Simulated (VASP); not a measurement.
# Cs2CaPtC6N6: relaxation of cell and atoms with PBE

The system is Cs2CaPtC6N6.

```xyz
16
Lattice="0.0000 5.2970 5.2970 5.2970 0.0000 5.2970 5.2970 5.2970 0.0000" Properties=species:S:1:pos:R:3 pbc="T T T"
Cs    2.6485    2.6485    2.6485
Cs    7.9455    7.9455    7.9455
Ca    5.2970    5.2970    5.2970
Pt    0.0000    0.0000    0.0000
C     1.9170    5.2970    5.2970
C     5.2970    1.9170    5.2970
C     5.2970    5.2970    1.9170
C     8.6770    5.2970    5.2970
C     5.2970    8.6770    5.2970
C     5.2970    5.2970    8.6770
N     3.0870    5.2970    5.2970
N     5.2970    3.0870    5.2970
N     5.2970    5.2970    3.0870
N     7.5070    5.2970    5.2970
N     5.2970    7.5070    5.2970
N     5.2970    5.2970    7.5070
```

- Program: VASP 6.6.1
- Task: relaxation of cell and atoms
- Functional: PBE
- Potentials or basis: VASP PAW PBE potentials, release 64 (Cs_sv, Ca_sv, Pt, C, N)
- Cutoff: 600 eV
- k mesh: 4 × 4 × 4
- Occupations: gaussian, width 0.1 eV
- Spin: no spin polarisation
- Dipole correction: no
- Further INCAR settings: LREAL = Auto; ALGO = Normal; EDIFF = 1e-07; IBRION = 2; EDIFFG = -0.04; NSW = 90; ISIF = 3

The relaxed volume is 24.33 Å³/atom and the relaxed cell is a = 8.196 Å, b = 8.196 Å, c = 8.196 Å, α = 60.00°, β = 60.00°, γ = 60.00°. The space group after relaxing (to 0.1 Å) is Fm-3m (No. 225), the energy gained by relaxing is 195.3 meV/atom and the ionic steps are 15. The pressure after relaxing is 0.1 GPa and the largest force after relaxing is 0.039 eV/Å. The band gap on the k mesh is zero (bands 46 and 47 overlap by 0.07 eV).

Forces in eV/Å, atoms in the order of the input:
```
Cs   0.000  0.000  0.000
Cs   0.000  0.000  0.000
Ca   0.000  0.000  0.000
Pt   0.000  0.000  0.000
C   -0.018  0.000  0.000
C    0.000 -0.018  0.000
C    0.000  0.000 -0.018
C    0.018  0.000  0.000
C    0.000  0.018  0.000
C    0.000  0.000  0.018
N    0.039  0.000  0.000
N    0.000  0.039  0.000
N    0.000  0.000  0.039
N   -0.039  0.000  0.000
N    0.000 -0.039  0.000
N    0.000  0.000 -0.039
```

The path:
```csv
step,energy change (eV),largest force (eV/Å),pressure (GPa),volume (Å³)
1,0.0000,0.5500,12.55,297.25
2,-0.5974,7.3549,-4.48,364.38
3,-1.1846,4.0412,0.62,332.25
4,-2.5578,1.8418,2.81,355.59
5,-2.8974,2.1435,3.59,373.06
6,-2.9022,1.8041,3.52,371.32
7,-3.0974,0.8727,0.45,393.70
8,-3.0977,0.8349,0.34,394.64
9,-3.1009,0.8026,-0.44,390.50
10,-3.1146,0.1152,-0.08,392.47
11,-3.1157,0.1071,-0.06,392.27
12,-3.1187,0.0819,-0.03,391.68
13,-3.1228,0.0603,0.03,390.51
14,-3.1229,0.0644,0.18,388.16
15,-3.1242,0.0386,0.11,389.30
```

Final structure:
```yaml
crystal:
  lattice:
    - [0.00000, 5.79541, 5.79541]
    - [5.79541, 0.00000, 5.79541]
    - [5.79541, 5.79541, 0.00000]
  atoms:
    - { symbol: Cs, position: [0.25000, 0.25000, 0.25000] }
    - { symbol: Cs, position: [0.75000, 0.75000, 0.75000] }
    - { symbol: Ca, position: [0.50000, 0.50000, 0.50000] }
    - { symbol: Pt, position: [0.00000, 0.00000, 0.00000] }
    - { symbol: C, position: [0.81065, 0.18935, 0.18935] }
    - { symbol: C, position: [0.18935, 0.81065, 0.18935] }
    - { symbol: C, position: [0.18935, 0.18935, 0.81065] }
    - { symbol: C, position: [0.18935, 0.81065, 0.81065] }
    - { symbol: C, position: [0.81065, 0.18935, 0.81065] }
    - { symbol: C, position: [0.81065, 0.81065, 0.18935] }
    - { symbol: N, position: [0.70907, 0.29093, 0.29093] }
    - { symbol: N, position: [0.29093, 0.70907, 0.29093] }
    - { symbol: N, position: [0.29093, 0.29093, 0.70907] }
    - { symbol: N, position: [0.29093, 0.70907, 0.70907] }
    - { symbol: N, position: [0.70907, 0.29093, 0.70907] }
    - { symbol: N, position: [0.70907, 0.70907, 0.29093] }
```

Levels at points of the mesh, in eV from the Fermi level:
```csv
k point,band 43,band 44,band 45,band 46,band 47,band 48,band 49,band 50
"(0.00, 0.00, 0.00)",-4.63,-4.63,-4.63,-0.04,-0.04,0.50,0.89,0.89
"(0.50, 0.00, 0.00)",-4.52,-4.49,-4.49,0.02,0.02,0.71,0.85,0.85
"(0.50, 0.50, 0.00)",-4.64,-4.40,-4.40,-0.08,0.05,1.00,1.35,1.45
```

Wall time 52 min on 1 thread of Intel(R) Xeon(R) Platinum 8259CL CPU @ 2.50GHz (Skylake/Cascade Lake) (shared host), peak memory 0.63 GiB.

Caveat: the volume moved by over 15 % at a fixed basis, so the end points are rough; spin-orbit coupling is left out, which moves the levels of the heavy elements.
